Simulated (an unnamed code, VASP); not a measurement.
**One calculation of Bi3O, two programs**

```
CELL_PARAMETERS angstrom
5.37109 0.00000 0.00000
-2.68555 4.65150 0.00000
0.00000 0.00000 4.53570
ATOMIC_POSITIONS crystal
Bi 0.33333 0.66667 0.50000
Bi 0.66667 0.33333 0.50000
Bi 0.00000 0.00000 0.00000
O 0.00000 0.00000 0.50000
```

Alike in both runs: functional PBE; k mesh 6 × 6 × 4; occupations gaussian, width 0.1 eV; no spin polarisation.

The unnamed code relaxed the structure, and its values are those at the end. VASP's run is a single point on that final structure, the one shown.

|  | VASP | unnamed code |
| --- | --- | --- |
| version | VASP 6.6.1 | unnamed code |
| potentials or method | VASP PAW PBE potentials, release 64 (Bi_d, O) | scalar-relativistic, plane waves, PAW |
| plane-wave cutoff (eV) | 520 | 420 |
| valence electrons in the cell | 51 | 51 |

|  | VASP | unnamed code | unnamed code less VASP |
| --- | --- | --- | --- |
| gap on the k mesh at the Fermi level (eV) | none | none | - |
| pressure (GPa) | 0.0 | 0.0 | +0.02 |

A gap of «none» marks a metal or a gap that the smearing closes. With one functional, cell and mesh, what is left measures potentials, basis and numerics.

Spin-orbit coupling is off throughout.

Run times:

- unnamed code: 60 s of wall time on 1 thread of an Intel Xeon Platinum 8259CL (Skylake/Cascade Lake), started by `dft run input.yaml --threads 1 --pin off --max-ram 2560MiB --backend cpu --events-out ev --progress --plain --runs-dir out`.

Each run was timed once on a shared host, so it is rough. The unnamed code's time covers its whole relaxation, of 16 steps. The unnamed code was a development build. These times show the scale of the cost.
